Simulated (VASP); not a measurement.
Here is a VASP 6.6.1 calculation.

Contents of INCAR:

```
SYSTEM = Ge8Pt9
ALGO = Normal
EDIFF = 1E-6
ENCUT = 500
GGA = PE
GGA_COMPAT = .FALSE.
ISIF = 2
ISMEAR = 0
ISYM = 0
LASPH = .TRUE.
LCHARG = .FALSE.
LREAL = .FALSE.
LWAVE = .FALSE.
NBANDS = 115
NELM = 120
PREC = Accurate
SIGMA = 0.1
```

KPOINTS

```
k-points
0
G
  4 3 3
  0 0 0
```

File POSCAR:

```
Ge8Pt9
1.0
   -1.9579907190      0.0966756816     -6.2717029723
    7.1047145315     -0.2974350720      0.1953869647
    0.3139876797     -6.9046543223      0.0264392428
Ge Pt
8 9
Direct
    0.8575114603      0.2432447220      0.0150924391
    0.0393099664      0.8067776685      0.0335330954
    0.9585883481      0.2576062127      0.5545450792
    0.9901118052      0.7234825226      0.4564381721
    0.4864185703      0.0778865722      0.6713791445
    0.4424499426      0.5956042259      0.7580483743
    0.4583516726      0.8003194173      0.2363270721
    0.4134431003      0.3592197767      0.2726504794
    0.0931848193      0.9751891592      0.6986502432
    0.0556566826      0.5361160536      0.7806285820
    0.0487975576      0.0807794531      0.2766165696
    0.0956941561      0.5071990012      0.2323799878
    0.7001195628      0.8958855496      0.9472902745
    0.6791767746      0.4990729340      0.0095263644
    0.3929727697      0.0915251016      0.0336331569
    0.6800089374      0.8732143515      0.5276116554
    0.6511897287      0.4364429170      0.5594184333
```

Potentials or basis: VASP PAW PBE potentials, release 64 (Ge_d, Pt).

The run is started by

```bash
$ cat potpaw_PBE.64/Ge_d/POTCAR potpaw_PBE.64/Pt/POTCAR > POTCAR
$ mpirun -np 1 vasp_std > vasp.out
```

Estimate the band gap on the k mesh.

zero (bands 101 and 102 overlap by 0.64 eV).

Predict the pressure.

0.0 GPa.

What does it give for the largest force?

0.045 eV/Å.

Forces on the atoms (eV/Å):
```
Ge  -0.006  0.021  0.002
Ge   0.010  0.004  0.002
Ge   0.011 -0.001 -0.004
Ge   0.000 -0.016  0.024
Ge  -0.006 -0.029  0.007
Ge   0.004  0.004  0.005
Ge  -0.029  0.004 -0.009
Ge   0.022 -0.016  0.005
Pt  -0.014  0.023  0.009
Pt   0.015 -0.023 -0.004
Pt  -0.020  0.035 -0.020
Pt   0.015 -0.002 -0.013
Pt   0.006  0.007  0.013
Pt  -0.016  0.014  0.011
Pt   0.004 -0.026 -0.017
Pt   0.017 -0.002  0.013
Pt  -0.012  0.000 -0.024
```

Caveat: the cell differs from its parent crystal (atoms taken out, then relaxed in part); spin-orbit coupling is left out, which moves the levels of the heavy elements.

Time and hardware: the PBE single point behind this (17 atoms in its input) needed 20 min on one MPI rank of Intel Xeon 8259CL. The host was shared with other jobs.
